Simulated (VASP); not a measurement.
# Ta5AlB2 (I4/mcm) in VASP: single point with PBE

Aim: the single point of Ta5AlB2 with PBE.

Program: VASP 6.6.1. These are calculated values, not measurements. Logs are shortened: lines on timing, memory, paths and dates and some standing lists are left out, and cuts for length are marked.

**1. The cell of the first run**

It takes space group I4/mcm (No. 140, tetragonal). Conventional cell: a = 6.295 Å, b = 6.295 Å, c = 11.766 Å, α = 90.00°, β = 90.00°, γ = 90.00°. Ta (site symmetry m) has 3 B at 2.43 to 2.47 Å and 2 Al at 2.70 Å and 11 Ta at 2.83 to 3.43 Å within 3.5 Å. Within 3.3 Å of Ta (site symmetry 4/m) lie 4 B at 2.51 Å and 8 Ta at 2.83 Å and 2 Al at 2.94 Å. Within 3.6 Å of Al (site symmetry 422) lie 10 Ta at 2.70 to 2.94 Å. B (site symmetry m2m) has 1 B at 2.14 Å and 8 Ta at 2.43 to 2.51 Å within 2.8 Å.

**2. Single point, PBE**

INCAR reads:

```
SYSTEM = Ta5AlB2
PREC = Accurate
ENCUT = 500
EDIFF = 1E-6
ISMEAR = 0
SIGMA = 0.1
LREAL = .False.
LASPH = .True.
NELM = 120
ALGO = Normal
ISIF = 2
LWAVE = .False.
LCHARG = .False.
GGA = PE
NBANDS = 78
GGA_COMPAT = .False.
```

KPOINTS reads:

```
regular mesh
0
Gamma
  8 8 8
  0 0 0
```

POSCAR reads:

```
Ta5AlB2
1.0
   -3.1473513010      3.1473513010      5.8829366950
    3.1473513010     -3.1473513010      5.8829366950
    3.1473513010      3.1473513010     -5.8829366950
Ta Al B
10 2 4
Direct
    0.8029942557      0.3029942557      0.8358972475
    0.5329029918      0.0329029918      0.8358972475
    0.1970057443      0.6970057443      0.1641027525
    0.4670970082      0.9670970082      0.1641027525
    0.3029942557      0.4670970082      0.5000000000
    0.0329029918      0.1970057443      0.5000000000
    0.6970057443      0.5329029918      0.5000000000
    0.9670970082      0.8029942557      0.5000000000
    0.5000000000      0.5000000000      0.0000000000
    0.0000000000      0.0000000000      0.0000000000
    0.2500000000      0.2500000000      0.0000000000
    0.7500000000      0.7500000000      0.0000000000
    0.6199607618      0.8800392382      0.5000000000
    0.3800392382      0.1199607618      0.5000000000
    0.1199607618      0.6199607618      0.7399215235
    0.8800392382      0.3800392382      0.2600784765
```

Potentials or basis: VASP PAW PBE potentials, release 64 (Ta_pv, Al, B).

Launch:

```bash
cat potpaw_PBE.64/Ta_pv/POTCAR potpaw_PBE.64/Al/POTCAR potpaw_PBE.64/B/POTCAR > POTCAR
mpirun -np 1 vasp_std > vasp.out
```

OUTCAR:

```text
SYSTEM = Ta5AlB2
   PREC = Accurate
   ENCUT = 500
   EDIFF = 1E-6
   ISMEAR = 0
   LREAL = .False.
   LASPH = .True.
   NELM = 120
   ISIF = 2
   GGA = PE

 ion  position               nearest neighbor table
   1  0.803  0.303  0.836-  13 2.43  14 2.43  16 2.47  12 2.70  11 2.70  10 2.83   9 2.83   4 2.99
                             3 3.07   2 3.18   5 3.31   8 3.31   8 3.31   5 3.31   6 3.43   7 3.43
   2  0.533  0.033  0.836-  13 2.43  14 2.43  16 2.47  12 2.70  11 2.70  10 2.83   9 2.83   3 2.99
                             4 3.07   1 3.18   6 3.31   7 3.31   7 3.31   6 3.31   5 3.43   8 3.43
   3  0.197  0.697  0.164-  13 2.43  14 2.43  15 2.47  12 2.70  11 2.70  10 2.83   9 2.83   2 2.99
                             1 3.07   4 3.18   7 3.31   6 3.31   6 3.31   7 3.31   8 3.43   5 3.43
   4  0.467  0.967  0.164-  13 2.43  14 2.43  15 2.47  12 2.70  11 2.70  10 2.83   9 2.83   1 2.99
                             2 3.07   3 3.18   8 3.31   5 3.31   5 3.31   8 3.31   6 3.43   7 3.43
   5  0.303  0.467  0.500-  15 2.43  16 2.43  14 2.47  11 2.70  12 2.70  10 2.83   9 2.83   8 2.99
                             7 3.07   6 3.18   4 3.31   1 3.31   4 3.31   1 3.31   2 3.43   3 3.43
   6  0.033  0.197  0.500-  16 2.43  15 2.43  14 2.47  11 2.70  12 2.70  10 2.83   9 2.83   7 2.99
                             8 3.07   5 3.18   3 3.31   2 3.31   3 3.31   2 3.31   4 3.43   1 3.43
   7  0.697  0.533  0.500-  16 2.43  15 2.43  13 2.47  12 2.70  11 2.70   9 2.83  10 2.83   6 2.99
                             5 3.07   8 3.18   3 3.31   2 3.31   2 3.31   3 3.31   4 3.43   1 3.43
   8  0.967  0.803  0.500-  15 2.43  16 2.43  13 2.47  12 2.70  11 2.70   9 2.83  10 2.83   5 2.99
                             6 3.07   7 3.18   4 3.31   1 3.31   1 3.31   4 3.31   2 3.43   3 3.43
   9  0.500  0.500  0.000-  13 2.51  14 2.51  16 2.51  15 2.51   2 2.83   4 2.83   7 2.83   5 2.83
                             6 2.83   8 2.83   3 2.83   1 2.83  11 2.94  12 2.94
  10  0.000  0.000  0.000-  14 2.51  13 2.51  16 2.51  15 2.51   2 2.83   4 2.83   5 2.83   7 2.83
                             8 2.83   6 2.83   3 2.83   1 2.83  11 2.94  12 2.94
  11  0.250  0.250  0.000-   5 2.70   6 2.70   3 2.70   4 2.70   1 2.70   7 2.70   2 2.70   8 2.70
                             9 2.94  10 2.94
  12  0.750  0.750  0.000-   8 2.70   7 2.70   3 2.70   4 2.70   6 2.70   1 2.70   5 2.70   2 2.70
                             9 2.94  10 2.94
  13  0.620  0.880  0.500-  14 2.14   2 2.43   3 2.43   4 2.43   1 2.43   8 2.47   7 2.47  10 2.51
                             9 2.51
  14  0.380  0.120  0.500-  13 2.14   2 2.43   3 2.43   4 2.43   1 2.43   6 2.47   5 2.47   9 2.51
                            10 2.51
  15  0.120  0.620  0.740-  16 2.14   8 2.43   5 2.43   6 2.43   7 2.43   4 2.47   3 2.47  10 2.51
                             9 2.51
  16  0.880  0.380  0.260-  15 2.14   7 2.43   6 2.43   8 2.43   5 2.43   2 2.47   1 2.47  10 2.51
                             9 2.51

  LATTYP: Found a body centered tetragonal cell.
 ALAT       =     6.2947026020
 C/A-ratio  =     1.8691706557

  Lattice vectors:

 A1 = (  -3.1473513010,   3.1473513010,   5.8829366950)
 A2 = (   3.1473513010,  -3.1473513010,   5.8829366950)
 A3 = (   3.1473513010,   3.1473513010,  -5.8829366950)

Analysis of symmetry for initial positions (statically):
=====================================================================
 Subroutine PRICEL returns:
 Original cell was already a primitive cell.

 Routine SETGRP: Setting up the symmetry group for a
 body centered tetragonal supercell.

 Subroutine GETGRP returns: Found 16 space group operations
 (whereof  8 operations were pure point group operations)
 out of a pool of 16 trial point group operations.

The static configuration has the point symmetry C_4h.
 The point group associated with its full space group is D_4h.

Analysis of symmetry for dynamics (positions and initial velocities):
=====================================================================
 Subroutine PRICEL returns:
 Original cell was already a primitive cell.

 Routine SETGRP: Setting up the symmetry group for a
 body centered tetragonal supercell.

 Subroutine GETGRP returns: Found 16 space group operations
 (whereof  8 operations were pure point group operations)
 out of a pool of 16 trial point group operations.

The dynamic configuration has the point symmetry C_4h.
 The point group associated with its full space group is D_4h.

 Subroutine INISYM returns: Found 16 space group operations
 (whereof  8 operations are pure point group operations),
 and found     1 'primitive' translations

----------------------------------------------------------------------------------------

                                     Primitive cell

  volume of cell :     233.1013

  direct lattice vectors                    reciprocal lattice vectors
    -3.147351301  3.147351301  5.882936695     0.000000000  0.158863740  0.084991566
     3.147351301 -3.147351301  5.882936695     0.158863740  0.000000000  0.084991566
[... 64 lines left out ...]
 ===========================================

 Found     59 irreducible k-points:

 Following reciprocal coordinates:
            Coordinates               Weight
  0.000000  0.000000  0.000000      1.000000
  0.125000  0.000000  0.000000      8.000000
  0.250000  0.000000  0.000000      8.000000
  0.375000  0.000000 -0.000000      8.000000
  0.500000  0.000000  0.000000      4.000000
  0.125000  0.125000  0.000000      8.000000
[... 16 lines left out ...]
  0.250000  0.125000  0.125000     16.000000
  0.375000  0.125000  0.125000      8.000000
 [... further k-points ...]
   k-points           NKPTS =     59   k-points in BZ     NKDIM =     59   number of bands    NBANDS=     78
   number of dos      NEDOS =    301   number of ions     NIONS =     16
   total plane-waves  NPLWV = 157464
   dimension x,y,z NGX =    54 NGY =   54 NGZ =   54
   dimension x,y,z NGXF=   108 NGYF=  108 NGZF=  108
   ions per type =              10   2   4
   NGX,Y,Z   is equivalent  to a cutoff of  12.17, 12.17, 12.17 a.u.
   NGXF,Y,Z  is equivalent  to a cutoff of  24.34, 24.34, 24.34 a.u.
 SYSTEM =  Ta5AlB2
   PREC   = accura    normal or accurate (medium, high low for compatibility)
   ISTART =      0    job   : 0-new  1-cont  2-samecut
   ICHARG =      2    charge: 1-file 2-atom 10-const
   ISPIN  =      1    spin polarized calculation?
   LNONCOLLINEAR =      F non collinear calculations
   LSORBIT =      F    spin-orbit coupling
   LASPH  =      T    aspherical Exc in radial PAW
   ENCUT  =  500.0 eV  36.75 Ry    6.06 a.u.  13.45 13.45 13.45*2*pi/ulx,y,z
   NELM   =    120;   NELMIN=  2; NELMDL= -5     # of ELM steps
   EDIFF  = 0.1E-05   stopping-criterion for ELM
   LREAL  =      F    real-space projection
   EDIFFG = 0.1E-04   stopping-criterion for IOM
   NSW    =      0    number of steps for IOM
   IBRION =     -1    ionic relax: 0-MD 1-quasi-New 2-CG
   NFREE  =      0    steps in history (QN), initial steepest desc. (CG)
   ISIF   =      2    stress and relaxation
   ISYM   =      2    0-nonsym 1-usesym 2-fastsym
   POTIM  = 0.5000    time-step for ionic-motion
   TEBEG  =    0.0;   TEEND  =   0.0 temperature during run
   PSTRESS=    0.0 pullay stress
   NELECT =     128.0000    total number of electrons
   NUPDOWN=      -1.0000    fix difference up-down
   EMIN   =  10.00;   EMAX   =-10.00  energy-range for DOS
   EFERMI =   0.00;   METHOD = LEGACY
   ISMEAR =     0;   SIGMA  =   0.10  broadening in eV -4-tet -1-fermi 0-gaus
   EFERMI_NEDOS =   21; number of points for ismear=-14 and -15
   IALGO  =     38    algorithm
   IMIX   =      4    mixing-type and parameters
     AMIX     =   0.40;   BMIX     =  1.00
     AMIX_MAG =   1.60;   BMIX_MAG =  1.00
  volume/ion in A,a.u.               =      14.57        98.32
  Fermi-wavevector in a.u.,A,eV,Ry     =   1.340592  2.533352 24.452212  1.797187
  Thomas-Fermi vector in A             =   2.468893
   LORBIT       =      0    0 simple, 1 ext, 2 COOP (PROOUT), +10 PAW based schemes
   GGA     = PE    functional components
   LHFCALC =     F    Hartree Fock is set to
   AEXX    =    0.0000 exact exchange contribution
   IVDW    =     0    specifies the selected vdW correction
   LEPSILON=     F    determine dielectric tensor
   LRPA    =     F    only Hartree local field effects (RPA)
 non-spin polarized calculation
 Gauss-broadening in eV      SIGMA  =   0.10
  energy-cutoff  :      500.00
  volume of cell :      233.10
 maximum number of plane-waves:      5973
 NGX is ok and might be reduce to    54

 number of electron     128.0000002 magnetization

 Free energy of the ion-electron system (eV)
  ---------------------------------------------------
  ext. energy  EPLUGINS =         0.00000000
  ---------------------------------------------------
  free energy    TOTEN  =      -160.04843841 eV

  energy without entropy =     -160.00979471  energy(sigma->0) =     -160.02911656

 E-fermi :   6.0712     XC(G=0): -12.4103

 val. band max:        6.0624861884   @ k =   0.5000   0.2500  -0.0000
 cond. band min:       6.0730834827   @ k =   0.3750   0.3750   0.1250
 fundamental gap:      0.0105972943
 Fermi energy:         6.0711615764

 k-point     1 :       0.0000    0.0000    0.0000
  band No.  band energies     occupation
      1     -28.1422      2.00000
      2     -28.1140      2.00000
      3     -28.1140      2.00000
      4     -28.0506      2.00000
      5     -28.0451      2.00000
      6     -27.9987      2.00000
[... 1885 lines left out ...]
     75       9.4813      0.00000
     76       9.4881      0.00000

 [... further k-points ...]

 [bands above 76 left out]

------------------------ aborting loop because EDIFF is reached ----------------------------------------

  FORCE on cell =-STRESS in cart. coord.  units (eV):
  Direction    XX          YY          ZZ          XY          YZ          ZX
  --------------------------------------------------------------------------------------
  -------------------------------------------------------------------------------------
  Total        0.3016909      0.3016909      0.2510917      0.0000000     -0.0000000      0.0000000
  in kB        2.0736153      2.0736153      1.7258311      0.0000000     -0.0000000      0.0000000
  external PRESSURE =       1.9576872 kB  Pullay stress =       0.0000000 kB

 VOLUME and BASIS-vectors are now :
 -----------------------------------------------------------------------------
  energy-cutoff  :      500.00
  volume of cell :      233.10
      direct lattice vectors                 reciprocal lattice vectors
    -3.147351301  3.147351301  5.882936695     0.000000000  0.158863740  0.084991566
     3.147351301 -3.147351301  5.882936695     0.158863740  0.000000000  0.084991566
     3.147351301  3.147351301 -5.882936695     0.158863740  0.158863740  0.000000000

 POSITION                                       TOTAL-FORCE (eV/Angst)
 -----------------------------------------------------------------------------------
      1.05719      4.20454      1.58893         0.000375      0.000375      0.011358
      1.05719      4.20454     -1.58893         0.000375      0.000375     -0.011358
      2.09016     -1.05719      4.29401        -0.000375     -0.000375     -0.011358
      2.09016     -1.05719      7.47187        -0.000375     -0.000375      0.011358
      2.09016      1.05719      1.58893        -0.000375      0.000375      0.011358
      2.09016      1.05719     -1.58893        -0.000375      0.000375     -0.011358
[... 8 lines left out ...]
      3.90247      0.75512      0.00000        -0.009043     -0.009043      0.000000
     -0.75512      2.39223      5.88294         0.009043      0.009043     -0.000000
 -----------------------------------------------------------------------------------
    total drift:                                0.000000      0.000000     -0.000000

  FREE ENERGIE OF THE ION-ELECTRON SYSTEM (eV)
  ---------------------------------------------------
  free  energy   TOTEN  =      -160.0484384069 eV

  energy  without entropy=     -160.0097947137  energy(sigma->0) =     -160.02911656
```

Wall time 27 min (1 thread of Intel Xeon 8259CL, shared host); peak memory 0.89 GiB.

Results:

* Free energy: -160.0484 eV
* Pressure: 0.2 GPa
* Largest force: 0.013 eV/Å
* Band gap on the k mesh: zero (bands 64 and 65 overlap by 0.77 eV)

Forces in eV/Å, atoms in the order of the input:
```
Ta   0.000  0.000  0.011
Ta   0.000  0.000 -0.011
Ta   0.000  0.000 -0.011
Ta   0.000  0.000  0.011
Ta   0.000  0.000  0.011
Ta   0.000  0.000 -0.011
Ta   0.000  0.000 -0.011
Ta   0.000  0.000  0.011
Ta   0.000  0.000  0.000
Ta   0.000  0.000  0.000
Al   0.000  0.000  0.000
Al   0.000  0.000  0.000
B    0.009 -0.009  0.000
B   -0.009  0.009  0.000
B   -0.009 -0.009  0.000
B    0.009  0.009  0.000
```

Levels at points of the mesh, in eV from the Fermi level:
| k point | band 61 | band 62 | band 63 | band 64 | band 65 | band 66 | band 67 | band 68 |
| --- | --- | --- | --- | --- | --- | --- | --- | --- |
| (0.00, 0.00, 0.00) | -0.92 | -0.22 | -0.02 | 0.39 | 0.42 | 0.42 | 0.59 | 1.34 |
| (0.50, 0.00, 0.00) | -0.61 | -0.61 | -0.31 | -0.31 | 0.12 | 0.12 | 1.39 | 1.39 |
| (0.50, 0.50, 0.00) | -0.72 | -0.63 | -0.62 | -0.52 | -0.06 | 0.07 | 1.42 | 1.44 |
| (0.50, 0.50, 0.50) | -0.05 | -0.05 | 0.27 | 0.46 | 0.55 | 0.55 | 0.75 | 0.75 |

Caveat: spin-orbit coupling is left out, which moves the levels of the heavy elements.
